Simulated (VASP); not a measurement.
Wanted: the native input for a VASP 6.6.1 run.

```yaml
Task: single point
Functional: PBE
Potentials_or_basis: VASP PAW PBE potentials, release 64 (Pa, Te)
Cutoff: 520 eV
k_mesh: 8 × 8 × 8
Occupations: gaussian, width 0.05 eV
Spin: collinear spin
Starting_moments: "[2.0, 0.0] μB"
Hubbard_terms: Pa f U = 3.0 eV
Dipole_correction: no
Further_INCAR_settings: ALGO = Normal; EDIFF = 1e-06; NBANDS = 20
```

The structure of PaTe lies in POSCAR:

```
PaTe
1.0
    3.8471644306      0.0000000000      0.0000000000
    0.0000000000      3.8471644306      0.0000000000
    0.0000000000      0.0000000000      3.8471644306
Pa Te
1 1
Direct
    0.0000000000      0.0000000000      0.0000000000
    0.5000000000      0.5000000000      0.5000000000
```

One way to write it, as run:

INCAR

```
SYSTEM = PaTe
ALGO     = Normal         ! electronic algorithm
EDIFF    = 1E-6           ! SCF threshold, eV
ENCUT    = 520            ! plane-wave cutoff, eV
GGA      = PE             ! functional
ISIF     = 2              ! what is computed and relaxed
ISMEAR   = 0              ! smearing method
ISPIN    = 2              ! spin polarisation
LASPH    = .True.         ! aspherical terms in the spheres
LCHARG   = .True.         ! write CHGCAR
LDAU     = .True.         ! DFT+U
LDAUJ    = 0 0          
LDAUL    = 3 -1           ! shell
LDAUPRINT= 1            
LDAUTYPE = 2            
LDAUU    = 3 0            ! U, eV
LELF     = .True.         ! ELF
LMAXMIX  = 6              ! l up to which the mixer works
LORBIT   = 11             ! projections on sites
LREAL    = .False.        ! projectors in reciprocal space
LVHAR    = .True.       
LWAVE    = .False.        ! write WAVECAR
MAGMOM   = 2 0            ! initial moments
NBANDS   = 20             ! bands
NELM     = 150            ! most SCF steps
PREC     = Accurate       ! precision mode
SIGMA    = 0.05           ! smearing width, eV
```

KPOINTS

```
k-points
0
Gamma
  8 8 8
  0 0 0
```

Potentials or basis: VASP PAW PBE potentials, release 64 (Pa, Te).

Launch:

```bash
$ cat potpaw_PBE.64/Pa/POTCAR potpaw_PBE.64/Te/POTCAR > POTCAR
$ mpirun -np 1 vasp_std > vasp.out
```

It gave:

```json
{
  "Pressure": "-4.7 GPa",
  "Net moment": "1.40 μB per cell",
  "Site moments": "Pa +1.21; Te -0.04 μB",
  "Valence electrons inside the program's atomic spheres": "Pa 10.41; Te 3.43"
}
```

Caveat: the cell stands under tension; the U is typed as a test and isn't derived for this compound.

Wall time 86 s on 1 thread of Intel(R) Xeon(R) Platinum 8259CL CPU @ 2.50GHz (Skylake/Cascade Lake) (shared host), peak memory 0.24 GiB.
